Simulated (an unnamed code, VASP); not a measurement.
## One calculation of Ti, two programs

Contents of POSCAR:

```
Ti
1.0
   -1.5442401234      1.5442401234      1.8530881481
    1.5442401234     -1.5442401234      1.8530881481
    1.5442401234      1.5442401234     -1.8530881481
Ti
1
Direct
    0.0000000000      0.0000000000      0.0000000000
```

File INCAR.step1:

```
PREC     = Accurate       # precision mode
ENCUT    = 520            # plane-wave cutoff, eV
ISMEAR   = 0              # smearing method
SIGMA    = 0.15           # smearing width, eV
LREAL    = False          # projectors in reciprocal space
LASPH    = True           # aspherical terms in the spheres
NELM     = 100            # most SCF steps
NBANDS   = 12             # bands
GGA      = PE             # functional
ALGO     = Normal         # electronic algorithm
EDIFF    = 1E-4           # SCF threshold, eV
LWAVE    = True           # write WAVECAR
LCHARG   = False          # write CHGCAR
```

The input INCAR.step2:

```
PREC     = Accurate       # precision mode
ENCUT    = 520            # plane-wave cutoff, eV
EDIFF    = 1E-7           # SCF threshold, eV
ISMEAR   = 0              # smearing method
SIGMA    = 0.15           # smearing width, eV
LREAL    = False          # projectors in reciprocal space
LASPH    = True           # aspherical terms in the spheres
NELM     = 100            # most SCF steps
ALGO     = Normal         # electronic algorithm
ISIF     = 2              # what is computed and relaxed
LWAVE    = False          # write WAVECAR
LCHARG   = False          # write CHGCAR
METAGGA  = R2SCAN         # meta-GGA
LMIXTAU  = True         
NBANDS   = 12             # bands
ISTART   = 1
```

Contents of KPOINTS:

```
Automatic mesh
0
Gamma
  22 22 22
```

Input for the unnamed code:

```yaml
crystal:
  lattice:
    - [-1.5442401234, 1.5442401234, 1.8530881481]
    - [1.5442401234, -1.5442401234, 1.8530881481]
    - [1.5442401234, 1.5442401234, -1.8530881481]
  atoms:
    - { symbol: Ti, position: [0.0, 0.0, 0.0] }
basis:
  ecutwfc: 500
kpoints:
  mp_grid: { grid: [22, 22, 22] }
hamiltonian:
  xc: r2scan
scf:
  occupations: { method: gaussian, width: 0.15 }
output:
  forces: true
  stress: true
  eigenvalues: true
```

Alike in both runs: task single point; functional r2SCAN; k mesh 22 × 22 × 22; occupations gaussian, width 0.15 eV; no spin polarisation.

|  | VASP | unnamed code |
| --- | --- | --- |
| version | VASP 6.6.1 | unnamed code |
| potentials or method | VASP PAW PBE potentials, release 64 (Ti_sv) | scalar-relativistic, plane waves, PAW |
| plane-wave cutoff (eV) | 520 | 500 |
| valence electrons in the cell | 12 | 12 |

```tsv
	VASP	unnamed code	unnamed code less VASP
gap on the k mesh at the Fermi level (eV)	none	none	-
pressure (GPa)	-1.8	-2.2	-0.40
traceless stress, the component that is largest in VASP (GPa)	2.59	2.58	-0.014
```

VASP's potentials were made for PBE, not for r2SCAN. A gap of «none» marks a metal or a gap that the smearing closes.

Run times:

- unnamed code: 37 s of wall time on 1 thread of an Intel Xeon at 2.5 GHz (Skylake/Cascade Lake), started by `dft run input.yaml --threads 1 --pin off --max-ram 2560MiB --backend cpu --events-out ev --progress --plain --runs-dir out`.

Each time is that of a single run on a shared host, so it is rough. A run may also have computed things that aren't shown. The unnamed code was a development build.
